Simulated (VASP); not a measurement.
## Cr: single point with LDA

Crystal: Cr.

```xyz
2
Lattice="2.7603 0.0000 0.0000 0.0000 2.7603 0.0000 0.0000 0.0000 2.7603" Properties=species:S:1:pos:R:3 pbc="T T T"
Cr    0.0000    0.0000    0.0000
Cr    1.3802    1.3802    1.3802
```

```json
{
  "Program": "VASP 6.6.1",
  "Task": "single point",
  "Functional": "LDA",
  "Potentials or basis": "VASP PAW LDA potentials, release 64 (Cr_pv)",
  "Cutoff": "500 eV",
  "k mesh": "16 × 16 × 16",
  "Occupations": "gaussian, width 0.1 eV",
  "Spin": "no spin polarisation",
  "Dipole correction": "no",
  "Further INCAR settings": "ALGO = Normal; EDIFF = 1e-06; NBANDS = 19"
}
```

```
Pressure               : 9.7 GPa
Band gap on the k mesh : zero (bands 12 and 13 overlap by 1.72 eV)
```

Levels at points of the mesh, in eV from the Fermi level:
```
           k point  band 9  band 10  band 11  band 12  band 13  band 14  band 15  band 16
(0.00, 0.00, 0.00)   -4.99    -1.07    -1.07    -1.07     1.20     1.20     2.79     2.79
(0.50, 0.00, 0.00)   -2.20    -2.20    -0.48    -0.48    -0.48    -0.48     0.74     0.74
(0.50, 0.50, 0.00)   -2.84    -2.84     1.24     1.24     1.46     1.46     1.60     1.60
(0.50, 0.50, 0.50)   -2.57    -2.57    -2.57    -2.57     1.67     1.67     1.67     1.67
```

Wall time 42 s on 1 thread of Intel(R) Xeon(R) Processor (Emerald Rapids), on a shared host, peak memory 0.16 GiB.

Caveat: the cell stands under pressure; the run has no spin polarisation. Spin polarisation is off, so any magnetic state and its effect on volume and gap are missing.
